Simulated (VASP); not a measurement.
# ZrS2 (P-3m1) in VASP: notebook, part 2 of 2

VASP 6.6.1.

## 3. Single point, PBE

This run uses another cell than the first one, of 20.91 Å³/atom.

The input, INCAR:

```
SYSTEM = ZrS2
PREC     = Accurate       ! precision mode
ENCUT    = 500            ! plane-wave cutoff, eV
EDIFF    = 1E-6           ! SCF threshold, eV
ISMEAR   = 0              ! smearing method
SIGMA    = 0.01           ! smearing width, eV
LREAL    = .False.        ! projectors in reciprocal space
LASPH    = .True.         ! aspherical terms in the spheres
NELM     = 120            ! most SCF steps
ALGO     = Normal         ! electronic algorithm
ISIF     = 2              ! what is computed and relaxed
LWAVE    = .False.        ! write WAVECAR
LCHARG   = .True.         ! write CHGCAR
GGA      = PE             ! functional
LELF     = .True.         ! ELF
LVHAR    = .True.       
NBANDS   = 19             ! bands
GGA_COMPAT= .False.
```

The input, KPOINTS:

```
regular mesh
0
Gamma
  6 6 4
  0 0 0
```

The input, POSCAR:

```
ZrS2
1.0
    3.6062299160      0.0000000000      0.0000000000
   -1.8031149580      3.1230867191      0.0000000000
    0.0000000000      0.0000000000      5.5687396916
Zr S
1 2
Direct
    0.0000000000      0.0000000000      0.0000000000
    0.6666666667      0.3333333333      0.7371836738
    0.3333333333      0.6666666667      0.2628163262
```

Potentials or basis: VASP PAW PBE potentials, release 64 (Zr_sv, S).

Command:

```console
> cat potpaw_PBE.64/Zr_sv/POTCAR potpaw_PBE.64/S/POTCAR > POTCAR
> mpirun -np 1 vasp_std > vasp.out
```

OUTCAR:

```text
SYSTEM = ZrS2
   PREC = Accurate
   ENCUT = 500
   EDIFF = 1E-6
   ISMEAR = 0
   LREAL = .False.
   LASPH = .True.
   NELM = 120
   ISIF = 2
   GGA = PE

 ion  position               nearest neighbor table
   1  0.000  0.000  0.000-   2 2.54   3 2.54   3 2.54   2 2.54   2 2.54   3 2.54
   2  0.667  0.333  0.737-   1 2.54   1 2.54   1 2.54
   3  0.333  0.667  0.263-   1 2.54   1 2.54   1 2.54

  LATTYP: Found a hexagonal cell.
 ALAT       =     3.6062299160
 C/A-ratio  =     1.5441998490

  Lattice vectors:

 A1 = (   3.6062299160,   0.0000000000,   0.0000000000)
 A2 = (  -1.8031149580,   3.1230867191,   0.0000000000)
 A3 = (   0.0000000000,   0.0000000000,   5.5687396916)

Analysis of symmetry for initial positions (statically):
=====================================================================
 Subroutine PRICEL returns:
 Original cell was already a primitive cell.

 Routine SETGRP: Setting up the symmetry group for a
 hexagonal supercell.

 Subroutine GETGRP returns: Found 12 space group operations
 (whereof 12 operations were pure point group operations)
 out of a pool of 24 trial point group operations.

The static configuration has the point symmetry D_3d.

Analysis of symmetry for dynamics (positions and initial velocities):
=====================================================================
 Subroutine PRICEL returns:
 Original cell was already a primitive cell.

 Routine SETGRP: Setting up the symmetry group for a
 hexagonal supercell.

 Subroutine GETGRP returns: Found 12 space group operations
 (whereof 12 operations were pure point group operations)
 out of a pool of 24 trial point group operations.

The dynamic configuration has the point symmetry D_3d.

 Subroutine INISYM returns: Found 12 space group operations
 (whereof 12 operations are pure point group operations),
 and found     1 'primitive' translations

----------------------------------------------------------------------------------------
[... 113 lines left out ...]
     AMIX     =   0.40;   BMIX     =  1.00
     AMIX_MAG =   1.60;   BMIX_MAG =  1.00
  volume/ion in A,a.u.               =      20.91       141.08
  Fermi-wavevector in a.u.,A,eV,Ry     =   1.188540  2.246015 19.219960  1.412627
  Thomas-Fermi vector in A             =   2.324667
   LORBIT       =      0    0 simple, 1 ext, 2 COOP (PROOUT), +10 PAW based schemes
   GGA     = PE    functional components
   LHFCALC =     F    Hartree Fock is set to
   AEXX    =    0.0000 exact exchange contribution
   IVDW    =     0    specifies the selected vdW correction
   LEPSILON=     F    determine dielectric tensor
   LRPA    =     F    only Hartree local field effects (RPA)
 non-spin polarized calculation
 Gauss-broadening in eV      SIGMA  =   0.01
  energy-cutoff  :      500.00
  volume of cell :       62.72
 maximum number of plane-waves:      1640
 NGX is ok and might be reduce to    28

 number of electron      24.0000001 magnetization

 Free energy of the ion-electron system (eV)
  ---------------------------------------------------
  ext. energy  EPLUGINS =         0.00000000
  ---------------------------------------------------
  free energy    TOTEN  =       -21.28866573 eV

  energy without entropy =      -21.28866573  energy(sigma->0) =      -21.28866573

 E-fermi :   6.0211     XC(G=0): -10.0600

 val. band max:        5.9235109663   @ k =   0.0000   0.0000   0.0000
 cond. band min:       6.3684246503   @ k =   0.5000   0.0000   0.5000
 fundamental gap:      0.4449136840
 Fermi energy:         6.0211143011

 k-point     1 :       0.0000    0.0000    0.0000
  band No.  band energies     occupation
      1     -43.2875      2.00000
      2     -21.3822      2.00000
      3     -21.2007      2.00000
      4     -21.2007      2.00000
      5      -7.4091      2.00000
      6      -5.5986      2.00000
[... 505 lines left out ...]
      6      -5.9146      2.00000
[... 11 lines left out ...]
     18      13.9181      0.00000
     19      14.5019      0.00000

------------------------ aborting loop because EDIFF is reached ----------------------------------------

  FORCE on cell =-STRESS in cart. coord.  units (eV):
  Direction    XX          YY          ZZ          XY          YZ          ZX
  --------------------------------------------------------------------------------------
  -------------------------------------------------------------------------------------
  Total        1.9512553      1.9512553      1.9698505     -0.0000000      0.0000000     -0.0000000
  in kB       49.8460003     49.8460003     50.3210254     -0.0000000      0.0000000     -0.0000000
  external PRESSURE =      50.0043420 kB  Pullay stress =       0.0000000 kB

 VOLUME and BASIS-vectors are now :
 -----------------------------------------------------------------------------
  energy-cutoff  :      500.00
  volume of cell :       62.72
      direct lattice vectors                 reciprocal lattice vectors
     3.606229916  0.000000000  0.000000000     0.277297905  0.160098020  0.000000000
    -1.803114958  3.123086719  0.000000000     0.000000000  0.320196040  0.000000000
     0.000000000  0.000000000  5.568739692     0.000000000  0.000000000  0.179573845

 POSITION                                       TOTAL-FORCE (eV/Angst)
 -----------------------------------------------------------------------------------
      0.00000      0.00000      0.00000         0.000000      0.000000      0.000000
      1.80311      1.04103      4.10518         0.000000      0.000000     -0.005060
     -0.00000      2.08206      1.46356        -0.000000     -0.000000      0.005060
 -----------------------------------------------------------------------------------
    total drift:                                0.000000      0.000000      0.000000

  FREE ENERGIE OF THE ION-ELECTRON SYSTEM (eV)
  ---------------------------------------------------
  free  energy   TOTEN  =       -21.2886657282 eV

  energy  without entropy=      -21.2886657282  energy(sigma->0) =      -21.28866573
```

OSZICAR:

```text
N       E                     dE             d eps       ncg     rms          rms(c)
DAV:   1     0.158599119201E+03    0.15860E+03   -0.11735E+04   912   0.114E+03
DAV:   2    -0.137716442907E+02   -0.17237E+03   -0.16776E+03  1162   0.276E+02
DAV:   3    -0.231000535948E+02   -0.93284E+01   -0.92777E+01  1546   0.572E+01
DAV:   4    -0.232535093057E+02   -0.15346E+00   -0.15311E+00  1236   0.699E+00
DAV:   5    -0.232578460968E+02   -0.43368E-02   -0.43360E-02  1352   0.967E-01    0.170E+01
DAV:   6    -0.213458509971E+02    0.19120E+01   -0.59966E+00  1012   0.136E+01    0.818E+00
DAV:   7    -0.212813738357E+02    0.64477E-01   -0.55173E-01  1182   0.405E+00    0.400E+00
DAV:   8    -0.212889828463E+02   -0.76090E-02   -0.90698E-02  1110   0.178E+00    0.909E-01
DAV:   9    -0.212884560415E+02    0.52680E-03   -0.11230E-02  1043   0.694E-01    0.504E-01
DAV:  10    -0.212887086318E+02   -0.25259E-03   -0.20033E-03  1062   0.316E-01    0.291E-01
DAV:  11    -0.212886408421E+02    0.67790E-04   -0.21802E-04  1066   0.105E-01    0.549E-02
DAV:  12    -0.212886683754E+02   -0.27533E-04   -0.75596E-05  1039   0.562E-02    0.306E-02
DAV:  13    -0.212886658693E+02    0.25061E-05   -0.49132E-06  1057   0.118E-02    0.108E-02
DAV:  14    -0.212886657282E+02    0.14116E-06   -0.56791E-07   674   0.427E-03
   1 F= -.21288666E+02 E0= -.21288666E+02  d E =-.166106E-45
```

Run time: 38 s. Hardware: 1 thread of AMD EPYC 7R43 (Zen 3), shared host; peak memory 0.15 GiB.

What came out:

- Free energy: -21.2887 eV
- Pressure: 5.0 GPa
- Largest force: 0.005 eV/Å
- Band gap on the k mesh: 0.44 eV (least direct gap 1.28 eV)

Forces on the atoms (eV/Å):
```
Zr   0.000  0.000  0.000
S    0.000  0.000 -0.005
S    0.000  0.000  0.005
```

Caveat: the cell stands under pressure; semilocal functionals underestimate gaps, and a narrow one can read as zero.

## 4. Single point, PBE

This run uses another cell than the first one, of 26.52 Å³/atom.

The input, INCAR:

```
SYSTEM = ZrS2
  PREC = Accurate
  ENCUT = 500
  EDIFF = 1E-6
  ISMEAR = 0
  SIGMA = 0.01
  LREAL = .FALSE.
  LASPH = .TRUE.
  NELM = 120
  ALGO = Normal
  ISIF = 2
  LWAVE = .FALSE.
  LCHARG = .FALSE.
  GGA = PE
  NBANDS = 19
  GGA_COMPAT = .FALSE.
```

The input, KPOINTS:

```
regular mesh
0
G
  6 6 4
  0 0 0
```

The input, POSCAR:

```
ZrS2
1.0
    3.6890337963      0.0000000000      0.0000000000
   -1.8445168981      3.1947969830      0.0000000000
    0.0000000000      0.0000000000      6.7517017622
Zr S
1 2
Direct
    0.0000000000      0.0000000000      0.0000000000
    0.6666666667      0.3333333333      0.7858705942
    0.3333333333      0.6666666667      0.2141294058
```

Command:

```console
> cat potpaw_PBE.64/Zr_sv/POTCAR potpaw_PBE.64/S/POTCAR > POTCAR
> mpirun -np 1 vasp_std > vasp.out
```

It took 38 s on 1 thread of AMD EPYC 7R43 (Zen 3), shared host; peak memory 0.16 GiB.

The run converged. Its results:

- Free energy: -21.4338 eV
- Pressure: 0.0 GPa
- Largest force: 0.008 eV/Å
- Band gap on the k mesh: 1.14 eV (least direct gap 1.69 eV)

Forces on the atoms (eV/Å):
```
Zr   0.000  0.000  0.000
S    0.000  0.000 -0.008
S    0.000  0.000  0.008
```

Levels at points of the mesh, in eV from the valence-band top:
| k point | band 8 | band 9 | band 10 | band 11 | band 12 | band 13 | band 14 | band 15 | band 16 | band 17 |
| --- | --- | --- | --- | --- | --- | --- | --- | --- | --- | --- |
| (0.00, 0.00, 0.00) | -2.61 | -2.61 | -0.39 | 0.00 | 0.00 | 1.69 | 1.69 | 2.51 | 5.19 | 5.19 |
| (0.50, 0.00, 0.00) | -2.60 | -2.36 | -2.19 | -1.29 | -0.96 | 1.25 | 3.35 | 3.62 | 5.64 | 6.12 |
| (0.00, 0.00, 0.50) | -2.61 | -2.61 | -1.14 | -0.02 | -0.02 | 1.68 | 1.68 | 2.77 | 5.27 | 5.27 |
| (0.50, 0.00, 0.50) | -2.76 | -2.38 | -2.16 | -0.95 | -0.91 | 1.14 | 3.35 | 3.62 | 5.51 | 6.12 |

Caveat: this functional lacks dispersion, which binds layers or chains, so the pressure and a relaxed spacing across them are unreliable. A k mesh can miss the band edges.

## 5. Summary

```tsv
cell	gap on the mesh (eV)	pressure (GPa)	largest force (eV/Å)
a = 3.542, b = 3.542, c = 5.372 Å, angles 90.0, 90.0, 120.0°, 3 atoms, atomic positions A	0.07	10.0	-
a = 3.606, b = 3.606, c = 5.569 Å, angles 90.0, 90.0, 120.0°, 3 atoms, atomic positions B	0.44	5.0	0.01
a = 3.689, b = 3.689, c = 6.752 Å, angles 90.0, 90.0, 120.0°, 3 atoms, atomic positions C	1.14	0.0	0.01
```

Alike in all rows: task single point; level PBE; potentials or basis VASP PAW PBE potentials, release 64 (Zr_sv, S); no spin polarisation; k mesh 6 × 6 × 4; cutoff (eV) 500; smearing gaussian 0.01 eV.

Caveats: the cell stands under pressure (at least some runs); semilocal functionals underestimate gaps, and a narrow one can read as zero (at least some runs); this functional lacks dispersion, which binds layers or chains, so the pressure and a relaxed spacing across them are unreliable (at least some runs).

Absolute energies hang on the potentials; compare differences alone.
